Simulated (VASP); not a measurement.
# Co (P6_3/mmc) in VASP: a series of runs

The runs below take Co through single point, with PBE.

All numbers are computed with VASP 6.6.1; they aren't measurements. Logs are shortened: lines on timing, memory, paths and dates and some standing lists are left out, and cuts for length are marked.

## (1) The cell of the first run

It takes space group P6_3/mmc (No. 194, hexagonal). The conventional cell has a = 2.458 Å, b = 2.458 Å, c = 3.961 Å, α = 90.00°, β = 90.00°, γ = 120.00°. Within 3.2 Å of Co (site symmetry -6m2) lie 12 Co at 2.44 to 2.46 Å.

## (2) Single point, PBE

Input file INCAR:

```
PREC = Accurate
ENCUT = 600
EDIFF = 1E-6
ISMEAR = -1
SIGMA = 0.1
LREAL = False
LASPH = True
NELM = 120
ALGO = Normal
ISIF = 2
LWAVE = False
LCHARG = False
GGA = PE
NBANDS = 16
GGA_COMPAT = False
```

Input file KPOINTS:

```
regular mesh
0
Gamma
  8 8 4
```

Input file POSCAR:

```
Co
1.0
    2.4583938938      0.0000000000      0.0000000000
   -1.2291969469      2.1290315645      0.0000000000
    0.0000000000      0.0000000000      3.9606904923
Co
2
Direct
    0.3333333333      0.6666666667      0.2500000000
    0.6666666667      0.3333333333      0.7500000000
```

Potentials or basis: VASP PAW PBE potentials, release 64 (Co).

Started as:

```console
> cat potpaw_PBE.64/Co/POTCAR > POTCAR
> mpirun -np 1 vasp_std > vasp.out
```

OUTCAR:

```text
PREC = Accurate
   ENCUT = 600
   EDIFF = 1E-6
   ISMEAR = -1
   LREAL = False
   LASPH = True
   NELM = 120
   ISIF = 2
   GGA = PE

 ion  position               nearest neighbor table
   1  0.333  0.667  0.250-   2 2.44   2 2.44   2 2.44   2 2.44   2 2.44   2 2.44
   2  0.667  0.333  0.750-   1 2.44   1 2.44   1 2.44   1 2.44   1 2.44   1 2.44

  LATTYP: Found a hexagonal cell.
 ALAT       =     2.4583938938
 C/A-ratio  =     1.6110886471

  Lattice vectors:

 A1 = (   2.4583938938,   0.0000000000,   0.0000000000)
 A2 = (  -1.2291969469,   2.1290315645,   0.0000000000)
 A3 = (   0.0000000000,   0.0000000000,   3.9606904923)

Analysis of symmetry for initial positions (statically):
=====================================================================
 Subroutine PRICEL returns:
 Original cell was already a primitive cell.

 Routine SETGRP: Setting up the symmetry group for a
 hexagonal supercell.

 Subroutine GETGRP returns: Found 24 space group operations
 (whereof 12 operations were pure point group operations)
 out of a pool of 24 trial point group operations.

The static configuration has the point symmetry D_3d.
 The point group associated with its full space group is D_6h.

Analysis of symmetry for dynamics (positions and initial velocities):
=====================================================================
 Subroutine PRICEL returns:
 Original cell was already a primitive cell.

 Routine SETGRP: Setting up the symmetry group for a
 hexagonal supercell.

 Subroutine GETGRP returns: Found 24 space group operations
 (whereof 12 operations were pure point group operations)
 out of a pool of 24 trial point group operations.

The dynamic configuration has the point symmetry D_3d.
 The point group associated with its full space group is D_6h.

 Subroutine INISYM returns: Found 24 space group operations
 (whereof 12 operations are pure point group operations),
 and found     1 'primitive' translations

----------------------------------------------------------------------------------------

                                     Primitive cell

  volume of cell :      20.7302

  direct lattice vectors                    reciprocal lattice vectors
     2.458393894  0.000000000  0.000000000     0.406769640  0.234848561  0.000000000
    -1.229196947  2.129031564  0.000000000     0.000000000  0.469697123  0.000000000
     0.000000000  0.000000000  3.960690492     0.000000000  0.000000000  0.252481228

  length of vectors
     2.458393894  2.458393894  3.960690492     0.469697123  0.469697123  0.252481228

  position of ions in fractional coordinates (direct lattice)
     0.333333333  0.666666667  0.250000000
     0.666666667  0.333333333  0.750000000

  ion indices of the primitive-cell ions
   primitive index   ion index
                 1           1
                 2           2

----------------------------------------------------------------------------------------

 KPOINTS: regular mesh

Automatic generation of k-mesh.
 Grid dimensions read from file:
 generate k-points for:    8    8    4

 Generating k-lattice:

  Cartesian coordinates                     Fractional coordinates (reciprocal lattice)
     0.050846205  0.029356070  0.000000000     0.125000000  0.000000000  0.000000000
     0.000000000  0.058712140  0.000000000     0.000000000  0.125000000  0.000000000
     0.000000000  0.000000000  0.063120307     0.000000000  0.000000000  0.250000000

  Length of vectors
     0.058712140  0.058712140  0.063120307

  Shift w.r.t. Gamma in fractional coordinates (k-lattice)
     0.000000000  0.000000000  0.000000000

 Subroutine IBZKPT returns following result:
 ===========================================

 Found     30 irreducible k-points:

 Following reciprocal coordinates:
            Coordinates               Weight
  0.000000  0.000000  0.000000      1.000000
  0.125000  0.000000  0.000000      6.000000
  0.250000  0.000000  0.000000      6.000000
  0.375000  0.000000  0.000000      6.000000
  0.500000  0.000000  0.000000      3.000000
  0.125000  0.125000  0.000000      6.000000
[... 16 lines left out ...]
  0.250000  0.000000  0.500000      6.000000
  0.375000  0.000000  0.500000      6.000000
 [... further k-points ...]
   k-points           NKPTS =     30   k-points in BZ     NKDIM =     30   number of bands    NBANDS=     16
   number of dos      NEDOS =    301   number of ions     NIONS =      2
   total plane-waves  NPLWV =  12800
   dimension x,y,z NGX =    20 NGY =   20 NGZ =   32
   dimension x,y,z NGXF=    40 NGYF=   40 NGZF=   64
   ions per type =               2
   NGX,Y,Z   is equivalent  to a cutoff of  13.52, 13.52, 13.43 a.u.
   NGXF,Y,Z  is equivalent  to a cutoff of  27.05, 27.05, 26.86 a.u.
 SYSTEM =  unknown system
   PREC   = accura    normal or accurate (medium, high low for compatibility)
   ISTART =      0    job   : 0-new  1-cont  2-samecut
   ICHARG =      2    charge: 1-file 2-atom 10-const
   ISPIN  =      1    spin polarized calculation?
   LNONCOLLINEAR =      F non collinear calculations
   LSORBIT =      F    spin-orbit coupling
   LASPH  =      T    aspherical Exc in radial PAW
   ENCUT  =  600.0 eV  44.10 Ry    6.64 a.u.   4.91  4.91  7.91*2*pi/ulx,y,z
   NELM   =    120;   NELMIN=  2; NELMDL= -5     # of ELM steps
   EDIFF  = 0.1E-05   stopping-criterion for ELM
   LREAL  =      F    real-space projection
   EDIFFG = 0.1E-04   stopping-criterion for IOM
   NSW    =      0    number of steps for IOM
   IBRION =     -1    ionic relax: 0-MD 1-quasi-New 2-CG
   NFREE  =      0    steps in history (QN), initial steepest desc. (CG)
   ISIF   =      2    stress and relaxation
   ISYM   =      2    0-nonsym 1-usesym 2-fastsym
   POTIM  = 0.5000    time-step for ionic-motion
   TEBEG  =    0.0;   TEEND  =   0.0 temperature during run
   PSTRESS=    0.0 pullay stress
   NELECT =      18.0000    total number of electrons
   NUPDOWN=      -1.0000    fix difference up-down
   EMIN   =  10.00;   EMAX   =-10.00  energy-range for DOS
   EFERMI =   0.00;   METHOD = LEGACY
   ISMEAR =    -1;   SIGMA  =   0.10  broadening in eV -4-tet -1-fermi 0-gaus
   EFERMI_NEDOS =   21; number of points for ismear=-14 and -15
   IALGO  =     38    algorithm
   IMIX   =      4    mixing-type and parameters
     AMIX     =   0.40;   BMIX     =  1.00
     AMIX_MAG =   1.60;   BMIX_MAG =  1.00
  volume/ion in A,a.u.               =      10.37        69.95
  Fermi-wavevector in a.u.,A,eV,Ry     =   1.561820  2.951411 33.188421  2.439280
  Thomas-Fermi vector in A             =   2.664829
   LORBIT       =      0    0 simple, 1 ext, 2 COOP (PROOUT), +10 PAW based schemes
   GGA     = PE    functional components
   LHFCALC =     F    Hartree Fock is set to
   AEXX    =    0.0000 exact exchange contribution
   IVDW    =     0    specifies the selected vdW correction
   LEPSILON=     F    determine dielectric tensor
   LRPA    =     F    only Hartree local field effects (RPA)
 non-spin polarized calculation
  energy-cutoff  :      600.00
  volume of cell :       20.73
 maximum number of plane-waves:       706
 NGX is ok and might be reduce to    20
   NGX =  9   NGY =  9   NGZ = 15

 number of electron      18.0000001 magnetization

 Free energy of the ion-electron system (eV)
  ---------------------------------------------------
  ext. energy  EPLUGINS =         0.00000000
  ---------------------------------------------------
  free energy    TOTEN  =       -13.72371335 eV

  energy without entropy =      -13.54200803  energy(sigma->0) =      -13.63286069

 E-fermi :  10.8535     XC(G=0): -13.6924

 val. band max:       10.8529002985   @ k =   0.3750   0.1250   0.0000
 cond. band min:      10.8765218925   @ k =   0.3750   0.1250   0.2500
 fundamental gap:      0.0236215940
 Fermi energy:        10.8534822601

 k-point     1 :       0.0000    0.0000    0.0000
  band No.  band energies     occupation
      1       1.7299      2.00000
      2       5.9908      2.00000
      3       8.9617      2.00000
      4       8.9767      2.00000
      5       8.9767      2.00000
      6       9.3413      2.00000
[... 8 lines left out ...]
     15      36.3761      0.00000
     16      36.4169      0.00000

 k-point     2 :       0.1250    0.0000    0.0000
  band No.  band energies     occupation
      1       2.2902      2.00000
      2       6.3326      2.00000
      3       8.5431      2.00000
      4       9.0276      2.00000
      5       9.1690      2.00000
      6       9.2546      2.00000
[... 8 lines left out ...]
     15      32.8866      0.00000
     16      33.3939      0.00000

 k-point     3 :       0.2500    0.0000    0.0000
  band No.  band energies     occupation
      1       3.8216      2.00000
      2       6.8987      2.00000
      3       7.7881      2.00000
      4       8.1346      2.00000
      5       8.9601      2.00000
      6       9.1991      2.00000
[... 8 lines left out ...]
     15      29.5161      0.00000
     16      31.5360      0.00000

 k-point     4 :       0.3750    0.0000    0.0000
  band No.  band energies     occupation
      1       5.6270      2.00000
      2       6.7540      2.00000
      3       7.0392      2.00000
      4       8.2569      2.00000
      5       8.9004      2.00000
      6       9.1156      2.00000
[... 8 lines left out ...]
     15      27.0958      0.00000
     16      27.1268      0.00000
[... 324 lines left out ...]
 k-point    22 :       0.1250    0.0000    0.5000
  band No.  band energies     occupation
      1       4.5611      2.00000
      2       4.5611      2.00000
      3       8.2502      2.00000
      4       8.2502      2.00000
      5       8.8728      2.00000
      6       8.8728      2.00000
[... 8 lines left out ...]
     15      31.4661      0.00000
     16      31.4661      0.00000

 k-point    23 :       0.2500    0.0000    0.5000
  band No.  band energies     occupation
      1       5.6186      2.00000
      2       5.6186      2.00000
      3       7.9481      2.00000
      4       7.9481      2.00000
      5       8.8399      2.00000
      6       8.8399      2.00000
[... 8 lines left out ...]
     15      28.4477      0.00000
     16      28.4477      0.00000

 k-point    24 :       0.3750    0.0000    0.5000
  band No.  band energies     occupation
      1       6.1465      2.00000
      2       6.1465      2.00000
      3       7.7398      2.00000
      4       7.7398      2.00000
      5       9.8035      1.99994
      6       9.8035      1.99994
[... 8 lines left out ...]
     15      30.0094      0.00000
     16      30.0094      0.00000

 [... further k-points ...]
[... 5 lines left out ...]
  --------------------------------------------------------------------------------------
  -------------------------------------------------------------------------------------
  Total       -0.0924713     -0.0924713     -0.1522661     -0.0000000      0.0000000      0.0000000
  in kB       -7.1468220     -7.1468220    -11.7681831     -0.0000000      0.0000000      0.0000000
  external PRESSURE =      -8.6872757 kB  Pullay stress =       0.0000000 kB

 VOLUME and BASIS-vectors are now :
 -----------------------------------------------------------------------------
  energy-cutoff  :      600.00
  volume of cell :       20.73
      direct lattice vectors                 reciprocal lattice vectors
     2.458393894  0.000000000  0.000000000     0.406769640  0.234848561  0.000000000
    -1.229196947  2.129031564  0.000000000     0.000000000  0.469697123  0.000000000
     0.000000000  0.000000000  3.960690492     0.000000000  0.000000000  0.252481228

 POSITION                                       TOTAL-FORCE (eV/Angst)
 -----------------------------------------------------------------------------------
     -0.00000      1.41935      0.99017        -0.000000      0.000000      0.000000
      1.22920      0.70968      2.97052         0.000000      0.000000      0.000000
 -----------------------------------------------------------------------------------
    total drift:                                0.000000      0.000000     -0.000000

  FREE ENERGIE OF THE ION-ELECTRON SYSTEM (eV)
  ---------------------------------------------------
  free  energy   TOTEN  =       -13.7237133468 eV

  energy  without entropy=      -13.5420080330  energy(sigma->0) =      -13.63286069
```

Run time: 7.3 s. Hardware: 1 thread of AMD EPYC 9R45 (Zen 5), shared host; peak memory 0.11 GiB.

Results:

- Free energy: -13.7237 eV
- Pressure: -0.9 GPa
- Band gap on the k mesh: zero (bands 9 and 10 overlap by 1.53 eV)

Caveat: the k points lie up to 0.40 Å⁻¹ apart, too coarse for converged energies and pressures of a metal; the run has no spin polarisation. Spin polarisation is off, so any magnetic state and its effect on volume and gap are missing.

## (3) Single point, PBE, non-collinear spin, typed start, spin-orbit coupling

This run uses another cell than the first one, of 10.84 Å³/atom.

Input file INCAR:

```
SYSTEM = Co
PREC = Accurate
ENCUT = 520
EDIFF = 1E-7
ISMEAR = -1
SIGMA = 0.05
LREAL = .FALSE.
LASPH = .TRUE.
NELM = 150
ALGO = Normal
ISIF = 2
LWAVE = .FALSE.
LCHARG = .TRUE.
MAGMOM = 0 0 -1.69 0 0 -1.69
LORBIT = 11
LSORBIT = .TRUE.
GGA_COMPAT = .FALSE.
LORBMOM = .TRUE.
LMAXMIX = 4
GGA = PE
LVHAR = .TRUE.
NBANDS = 30
```

Input file KPOINTS:

```
regular mesh
0
G
  14 14 8
  0 0 0
```

Input file POSCAR:

```
Co
1.0
    2.4935225139      0.0000000000      0.0000000000
   -1.2467612569      2.1594538420      0.0000000000
    0.0000000000      0.0000000000      4.0277857565
Co
2
Direct
    0.3333333333      0.6666666667      0.2500000000
    0.6666666667      0.3333333333      0.7500000000
```

Potentials or basis: VASP PAW PBE potentials, release 64 (Co).

Started as:

```console
> cat potpaw_PBE.64/Co/POTCAR > POTCAR
> mpirun -np 1 vasp_ncl > vasp.out
```

It took 13 min on 1 thread of Intel Xeon Platinum 8259CL at 2.50GHz (Skylake/Cascade Lake), shared host; peak memory 0.3 GiB.

The run converged. Its results:

| Property | Result |
| --- | --- |
| Free energy | -14.0899 eV |
| Pressure | -0.8 GPa |
| Net moment | 3.15 μB per cell |
| Valence electrons inside the program's atomic spheres | Co 8.27 |

Moments on the atoms (μB; x, y, z):
```
Co   0.00  0.00 -1.60
Co   0.00  0.00 -1.60
```
